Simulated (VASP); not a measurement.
Write the native input for VASP 6.6.1 that does the following.

* Task: single point
* Functional: PBE
* Potentials or basis: VASP PAW PBE potentials, release 64 (Na_pv, Fe, Cl)
* Cutoff: 520 eV
* k mesh: 4 × 4 × 4
* Occupations: gaussian, width 0.1 eV
* Spin: collinear spin, ferromagnetic start
* Starting moments: [0.0, 4.0, 0.0, 0.0, 0.0] μB
* Dipole correction: no
* Further INCAR settings: ALGO = Normal; EDIFF = 1e-07; NBANDS = 30

The structure of NaFeCl3 lies in POSCAR:

```
NaFeCl3
1.0
    4.7571074800      0.0000000000      0.0000000000
    0.0000000000      4.7571074800      0.0000000000
    0.0000000000      0.0000000000      4.7571074800
Na Fe Cl
1 1 3
Direct
    0.5000000000      0.5000000000      0.5000000000
    0.0000000000      0.0000000000      0.0000000000
    0.5000000000      0.0000000000      0.0000000000
    0.0000000000      0.5000000000      0.0000000000
    0.0000000000      0.0000000000      0.5000000000
```

The input as run:

INCAR

```
ALGO = Normal ; EDIFF = 1E-7
ENCUT = 520 ; GGA = PE
ISIF = 2 ; ISMEAR = 0
ISPIN = 2 ; LASPH = T
LCHARG = T ; LELF = T
LMAXMIX = 4 ; LORBIT = 11
LREAL = F ; LVHAR = T
LWAVE = F ; MAGMOM = 0 4 0 0 0
NBANDS = 30 ; NELM = 150
PREC = Accurate ; SIGMA = 0.1
```

KPOINTS

```
k-points
0
Gamma
  4 4 4
```

Potentials or basis: VASP PAW PBE potentials, release 64 (Na_pv, Fe, Cl).

The run is started by

```bash
$ cat potpaw_PBE.64/Na_pv/POTCAR potpaw_PBE.64/Fe/POTCAR potpaw_PBE.64/Cl/POTCAR > POTCAR
$ mpirun -np 1 vasp_std > vasp.out
```

It gave:

```yaml
Pressure: 2.9 GPa
Net_moment: 3.71 μB per cell
Site_moments: Na +0.00; Fe +3.32; Cl +0.08 μB
Valence_electrons_inside_the_program's_atomic_spheres: Na 5.97; Fe 6.78; Cl 5.16
```

Caveat: a cell with one magnetic atom can't hold antiferromagnetic order, which such compounds often take.

Run time: 42 s on 1 thread of AMD EPYC 9R45 96-Core Processor (Zen 5), on a shared host, peak memory 0.23 GiB.
